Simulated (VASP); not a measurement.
# Te3WCl2 (P-6m2) in VASP: further runs

Runs on Te3WCl2. Level: PBE. Tasks: single point, relaxation of cell and atoms.

Program: VASP 6.6.1. These are calculated values, not measurements. Logs are shortened: lines on timing, memory, paths and dates and some standing lists are left out, and cuts for length are marked.

### Step 1. The cell of the first run

Symmetry: P-6m2, No. 187, hexagonal system. The conventional cell has a = 4.852 Å, b = 4.852 Å, c = 8.723 Å, α = 90.00°, β = 90.00°, γ = 120.00°. Within 3.7 Å of Te (site symmetry -6m2) lie 3 Te at 2.80 Å. Te (site symmetry -6m2) has 3 Te at 2.80 Å within 3.7 Å. Within 3.7 Å of Te (site symmetry -6m2) lie 3 W at 2.80 Å and 6 Cl at 3.26 Å. Within 3.7 Å of W (site symmetry -6m2) lie 3 Te at 2.80 Å and 6 Cl at 3.26 Å. Within 4.3 Å of Cl (site symmetry 3m) lie 3 W at 3.26 Å and 9 Te at 3.26 to 3.89 Å and 1 Cl at 3.31 Å.

The cell was generated, and may not be a known phase.

### Step 2. Single point, PBE, collinear spin

Contents of INCAR:

```
PREC = Accurate
ENCUT = 520
EDIFF = 1E-7
ISMEAR = 0
SIGMA = 0.1
LREAL = F
LASPH = T
NELM = 150
ALGO = Normal
ISIF = 2
LWAVE = F
LCHARG = T
ISPIN = 2
MAGMOM = 0 0 -0.26 2.2 0 0
LORBIT = 11
LMAXMIX = 4
GGA = PE
LVHAR = T
NBANDS = 36
KPAR = 4
```

Contents of KPOINTS:

```
Automatic mesh
0
Gamma
  12 12 6
```

Contents of POSCAR:

```
Te3WCl2
1.0
    4.8524745595      0.0000000000      0.0000000000
   -2.4262372798      4.2023662398      0.0000000000
    0.0000000000      0.0000000000      8.7232132551
Te W Cl
3 1 2
Direct
    0.6666666667      0.3333333333      0.5000000000
    0.0000000000      0.0000000000      0.5000000000
    0.0000000000      0.0000000000      0.0000000000
    0.6666666667      0.3333333333      0.0000000000
    0.3333333333      0.6666666667      0.1899801373
    0.3333333333      0.6666666667      0.8100198627
```

Potentials or basis: VASP PAW PBE potentials, release 64 (Te, W_sv, Cl).

On the command line:

```
cat potpaw_PBE.64/Te/POTCAR potpaw_PBE.64/W_sv/POTCAR potpaw_PBE.64/Cl/POTCAR > POTCAR
mpirun -np 4 vasp_std > vasp.out
```

OUTCAR:

```text
PREC = Accurate
   ENCUT = 520
   EDIFF = 1E-7
   ISMEAR = 0
   LREAL = F
   LASPH = T
   NELM = 150
   ISIF = 2
   ISPIN = 2
   LORBIT = 11
   GGA = PE

 ion  position               nearest neighbor table
   1  0.667  0.333  0.500-   2 2.80   2 2.80   2 2.80
   2  0.000  0.000  0.500-   1 2.80   1 2.80   1 2.80
   3  0.000  0.000  0.000-   4 2.80   4 2.80   4 2.80
   4  0.667  0.333  0.000-   3 2.80   3 2.80   3 2.80
   5  0.333  0.667  0.190-
   6  0.333  0.667  0.810-

  LATTYP: Found a hexagonal cell.
 ALAT       =     4.8524745595
 C/A-ratio  =     1.7976834599

  Lattice vectors:

 A1 = (   4.8524745595,   0.0000000000,   0.0000000000)
 A2 = (  -2.4262372798,   4.2023662398,   0.0000000000)
 A3 = (   0.0000000000,   0.0000000000,   8.7232132551)

Analysis of symmetry for initial positions (statically):
=====================================================================
 Subroutine PRICEL returns:
 Original cell was already a primitive cell.

 Routine SETGRP: Setting up the symmetry group for a
 hexagonal supercell.

 Subroutine GETGRP returns: Found 12 space group operations
 (whereof 12 operations were pure point group operations)
 out of a pool of 24 trial point group operations.

The static configuration has the point symmetry D_3h.

Analysis of symmetry for dynamics (positions and initial velocities):
=====================================================================
 Subroutine PRICEL returns:
 Original cell was already a primitive cell.

 Routine SETGRP: Setting up the symmetry group for a
 hexagonal supercell.

 Subroutine GETGRP returns: Found 12 space group operations
 (whereof 12 operations were pure point group operations)
 out of a pool of 24 trial point group operations.

The dynamic configuration has the point symmetry D_3h.

Analysis of structural, dynamic, and magnetic symmetry:
=====================================================================
 Subroutine PRICEL returns:
 Original cell was already a primitive cell.

 Routine SETGRP: Setting up the symmetry group for a
 hexagonal supercell.

 Subroutine GETGRP returns: Found 12 space group operations
 (whereof 12 operations were pure point group operations)
 out of a pool of 24 trial point group operations.

The overall configuration has the point symmetry D_3h.

 Subroutine INISYM returns: Found 12 space group operations
 (whereof 12 operations are pure point group operations),
 and found     1 'primitive' translations

----------------------------------------------------------------------------------------

                                     Primitive cell

  volume of cell :     177.8827

  direct lattice vectors                    reciprocal lattice vectors
     4.852474560  0.000000000  0.000000000     0.206080421  0.118980587  0.000000000
    -2.426237280  4.202366240  0.000000000     0.000000000  0.237961173  0.000000000
     0.000000000  0.000000000  8.723213255     0.000000000  0.000000000  0.114636656

  length of vectors
     4.852474560  4.852474560  8.723213255     0.237961173  0.237961173  0.114636656

  position of ions in fractional coordinates (direct lattice)
     0.666666667  0.333333333  0.500000000
     0.000000000  0.000000000  0.500000000
     0.000000000  0.000000000  0.000000000
     0.666666667  0.333333333  0.000000000
     0.333333333  0.666666667  0.189980137
     0.333333333  0.666666667  0.810019863

  ion indices of the primitive-cell ions
   primitive index   ion index
                 1           1
                 2           2
                 3           3
                 4           4
                 5           5
                 6           6

----------------------------------------------------------------------------------------

 KPOINTS: Automatic mesh

Automatic generation of k-mesh.
 Grid dimensions read from file:
 generate k-points for:   12   12    6

 Generating k-lattice:

  Cartesian coordinates                     Fractional coordinates (reciprocal lattice)
     0.017173368  0.009915049  0.000000000     0.083333333  0.000000000  0.000000000
     0.000000000  0.019830098  0.000000000     0.000000000  0.083333333  0.000000000
     0.000000000  0.000000000  0.019106109     0.000000000  0.000000000  0.166666667

  Length of vectors
     0.019830098  0.019830098  0.019106109

  Shift w.r.t. Gamma in fractional coordinates (k-lattice)
     0.000000000  0.000000000  0.000000000

 Subroutine IBZKPT returns following result:
 ===========================================

 Found     76 irreducible k-points:

 Following reciprocal coordinates:
            Coordinates               Weight
  0.000000  0.000000  0.000000      1.000000
  0.083333 -0.000000  0.000000      6.000000
  0.166667 -0.000000  0.000000      6.000000
  0.250000  0.000000  0.000000      6.000000
  0.333333  0.000000  0.000000      6.000000
  0.416667  0.000000  0.000000      6.000000
[... 16 lines left out ...]
  0.250000  0.000000  0.166667     12.000000
  0.333333  0.000000  0.166667     12.000000
 [... further k-points ...]
   k-points           NKPTS =     76   k-points in BZ     NKDIM =     76   number of bands    NBANDS=     36
   number of dos      NEDOS =    301   number of ions     NIONS =      6
   total plane-waves  NPLWV =  90720
   dimension x,y,z NGX =    36 NGY =   36 NGZ =   70
   dimension x,y,z NGXF=    72 NGYF=   72 NGZF=  140
   ions per type =               3   1   2
   NGX,Y,Z   is equivalent  to a cutoff of  12.33, 12.33, 13.34 a.u.
   NGXF,Y,Z  is equivalent  to a cutoff of  24.67, 24.67, 26.68 a.u.
 SYSTEM =  unknown system
   PREC   = accura    normal or accurate (medium, high low for compatibility)
   ISTART =      0    job   : 0-new  1-cont  2-samecut
   ICHARG =      2    charge: 1-file 2-atom 10-const
   ISPIN  =      2    spin polarized calculation?
   LNONCOLLINEAR =      F non collinear calculations
   LSORBIT =      F    spin-orbit coupling
   LASPH  =      T    aspherical Exc in radial PAW
   ENCUT  =  520.0 eV  38.22 Ry    6.18 a.u.   9.02  9.02 16.22*2*pi/ulx,y,z
   NELM   =    150;   NELMIN=  2; NELMDL= -5     # of ELM steps
   EDIFF  = 0.1E-06   stopping-criterion for ELM
   LREAL  =      F    real-space projection
   EDIFFG = 0.1E-05   stopping-criterion for IOM
   NSW    =      0    number of steps for IOM
   IBRION =     -1    ionic relax: 0-MD 1-quasi-New 2-CG
   NFREE  =      0    steps in history (QN), initial steepest desc. (CG)
   ISIF   =      2    stress and relaxation
   ISYM   =      2    0-nonsym 1-usesym 2-fastsym
   POTIM  = 0.5000    time-step for ionic-motion
   TEBEG  =    0.0;   TEEND  =   0.0 temperature during run
   PSTRESS=    0.0 pullay stress
   NELECT =      46.0000    total number of electrons
   NUPDOWN=      -1.0000    fix difference up-down
   EMIN   =  10.00;   EMAX   =-10.00  energy-range for DOS
   EFERMI =   0.00;   METHOD = LEGACY
   ISMEAR =     0;   SIGMA  =   0.10  broadening in eV -4-tet -1-fermi 0-gaus
   EFERMI_NEDOS =   21; number of points for ismear=-14 and -15
   IALGO  =     38    algorithm
   IMIX   =      4    mixing-type and parameters
     AMIX     =   0.40;   BMIX     =  1.00
     AMIX_MAG =   1.60;   BMIX_MAG =  1.00
  volume/ion in A,a.u.               =      29.65       200.07
  Fermi-wavevector in a.u.,A,eV,Ry     =   1.042997  1.970978 14.800987  1.087842
  Thomas-Fermi vector in A             =   2.177686
   LORBIT       =     11    0 simple, 1 ext, 2 COOP (PROOUT), +10 PAW based schemes
   GGA     = PE    functional components
   LHFCALC =     F    Hartree Fock is set to
   AEXX    =    0.0000 exact exchange contribution
   IVDW    =     0    specifies the selected vdW correction
   LEPSILON=     F    determine dielectric tensor
   LRPA    =     F    only Hartree local field effects (RPA)
 spin polarized calculation
 Gauss-broadening in eV      SIGMA  =   0.10
  energy-cutoff  :      520.00
  volume of cell :      177.88
 maximum number of plane-waves:      4818
   NGX = 19   NGY = 19   NGZ = 33

 number of electron      45.9999997 magnetization       2.3732088

 Free energy of the ion-electron system (eV)
  ---------------------------------------------------
  ext. energy  EPLUGINS =         0.00000000
  ---------------------------------------------------
  free energy    TOTEN  =       -22.65334893 eV

  energy without entropy =      -22.63589499  energy(sigma->0) =      -22.64462196

 E-fermi :   4.7579     XC(G=0):  -9.1049

 val. band max:        4.7541691368   @ k =   0.0833   0.0833   0.0000
 cond. band min:       4.7601802266   @ k =   0.3333   0.1667   0.1667
 fundamental gap:      0.0060110898
 Fermi energy:         4.7578757408

 spin component 1

 k-point     1 :       0.0000    0.0000    0.0000
  band No.  band energies     occupation
      1     -70.2958      1.00000
      2     -34.6416      1.00000
      3     -34.6416      1.00000
      4     -34.5551      1.00000
      5     -10.2748      1.00000
      6      -9.7897      1.00000
[... 27 lines left out ...]
     34      11.0516      0.00000
     35      11.2103      0.00000

 k-point     2 :       0.0833   -0.0000    0.0000
  band No.  band energies     occupation
      1     -70.2958      1.00000
      2     -34.6418      1.00000
      3     -34.6417      1.00000
      4     -34.5551      1.00000
      5     -10.2589      1.00000
      6      -9.7872      1.00000
[... 27 lines left out ...]
     34      11.0284      0.00000
     35      11.2507      0.00000
[... 796 lines left out ...]
     34      11.4768      0.00000
     35      11.8032      0.00000

 k-point    24 :       0.3333    0.0000    0.1667
  band No.  band energies     occupation
      1     -70.2958      1.00000
      2     -34.6441      1.00000
      3     -34.6423      1.00000
      4     -34.5549      1.00000
      5     -10.0925      1.00000
      6      -9.7656      1.00000
[... 27 lines left out ...]
     34      11.6523      0.00000
     35      12.0055      0.00000

 [... further k-points ...]

 spin component 2

 k-point     1 :       0.0000    0.0000    0.0000
  band No.  band energies     occupation
      1     -69.2937      1.00000
      2     -33.4652      1.00000
      3     -33.4652      1.00000
      4     -32.8338      1.00000
      5     -10.2822      1.00000
      6      -9.7970      1.00000
[... 27 lines left out ...]
     34      11.1418      0.00000
     35      11.5419      0.00000

 k-point     2 :       0.0833   -0.0000    0.0000
  band No.  band energies     occupation
      1     -69.2937      1.00000
      2     -33.4654      1.00000
      3     -33.4653      1.00000
      4     -32.8338      1.00000
      5     -10.2663      1.00000
      6      -9.7944      1.00000
[... 27 lines left out ...]
     34      11.1247      0.00000
     35      11.5813      0.00000
[... 796 lines left out ...]
     34      11.5951      0.00000
     35      11.9544      0.00000

 k-point    24 :       0.3333    0.0000    0.1667
  band No.  band energies     occupation
      1     -69.2936      1.00000
      2     -33.4679      1.00000
      3     -33.4660      1.00000
      4     -32.8336      1.00000
      5     -10.0994      1.00000
      6      -9.7719      1.00000
[... 27 lines left out ...]
     34      11.7037      0.00000
     35      12.0687      0.00000

 [... further k-points ...]

 [bands above 35 left out]

------------------------ aborting loop because EDIFF is reached ----------------------------------------

  FORCE on cell =-STRESS in cart. coord.  units (eV):
  Direction    XX          YY          ZZ          XY          YZ          ZX
  --------------------------------------------------------------------------------------
  -------------------------------------------------------------------------------------
  Total       -0.0819614     -0.0819614     -0.0763495      0.0000000     -0.0000000     -0.0000000
  in kB       -0.7382211     -0.7382211     -0.6876744      0.0000000     -0.0000000     -0.0000000
  external PRESSURE =      -0.7213722 kB  Pullay stress =       0.0000000 kB

 VOLUME and BASIS-vectors are now :
 -----------------------------------------------------------------------------
  energy-cutoff  :      520.00
  volume of cell :      177.88
      direct lattice vectors                 reciprocal lattice vectors
     4.852474560  0.000000000  0.000000000     0.206080421  0.118980587  0.000000000
    -2.426237280  4.202366240  0.000000000     0.000000000  0.237961173  0.000000000
     0.000000000  0.000000000  8.723213255     0.000000000  0.000000000  0.114636656

 POSITION                                       TOTAL-FORCE (eV/Angst)
 -----------------------------------------------------------------------------------
      2.42624      1.40079      4.36161         0.000000      0.000000      0.000000
      0.00000      0.00000      4.36161         0.000000      0.000000      0.000000
      0.00000      0.00000      0.00000        -0.000000      0.000000      0.000000
      2.42624      1.40079      0.00000        -0.000000      0.000000      0.000000
     -0.00000      2.80158      1.65724         0.000000     -0.000000     -0.006210
     -0.00000      2.80158      7.06598         0.000000     -0.000000      0.006210
 -----------------------------------------------------------------------------------
    total drift:                               -0.000000      0.000000      0.000000

  FREE ENERGIE OF THE ION-ELECTRON SYSTEM (eV)
  ---------------------------------------------------
  free  energy   TOTEN  =       -22.6533489276 eV

  energy  without entropy=      -22.6358949895  energy(sigma->0) =      -22.64462196

 total charge

# of ion       s       p       d       tot
------------------------------------------
    1        1.436   1.844   0.045   3.324
    2        1.436   1.842   0.044   3.322
    3        1.381   1.901   0.059   3.341
    4        2.296   6.065   3.248  11.609
    5        1.616   3.446   0.000   5.062
    6        1.616   3.446   0.000   5.062
--------------------------------------------------
tot          9.781  18.543   3.396  31.720

 magnetization (x)

# of ion       s       p       d       tot
------------------------------------------
    1        0.001   0.016   0.001   0.018
    2        0.001  -0.001   0.001   0.001
    3       -0.004  -0.264   0.012  -0.256
    4        0.079   0.010   2.048   2.138
    5        0.003  -0.010   0.000  -0.007
    6        0.003  -0.010   0.000  -0.007
--------------------------------------------------
tot          0.083  -0.259   2.062   1.887
```

Wall time 3.7 min (4 MPI ranks of Intel Xeon Platinum 8488C (Sapphire Rapids), shared host); peak memory 0.87 GiB.

Results:

| Item | Value |
| --- | --- |
| Free energy | -22.6533 eV |
| Pressure | -0.1 GPa |
| Largest force | 0.006 eV/Å |
| Net moment | 2.37 μB per cell |
| Site moments | Te +0.02, +0.00, -0.26; W +2.14; Cl -0.01 μB |
| Valence electrons inside the program's atomic spheres | Te 3.32, 3.34 (each value once); W 11.61; Cl 5.06 |

Forces in eV/Å, atoms in the order of the input:
```
Te   0.000  0.000  0.000
Te   0.000  0.000  0.000
Te   0.000  0.000  0.000
W    0.000  0.000  0.000
Cl   0.000  0.000 -0.006
Cl   0.000  0.000  0.006
```

Caveat: spin-orbit coupling is left out, which moves the levels of the heavy elements.

(Part 1 of 3 ends here.)
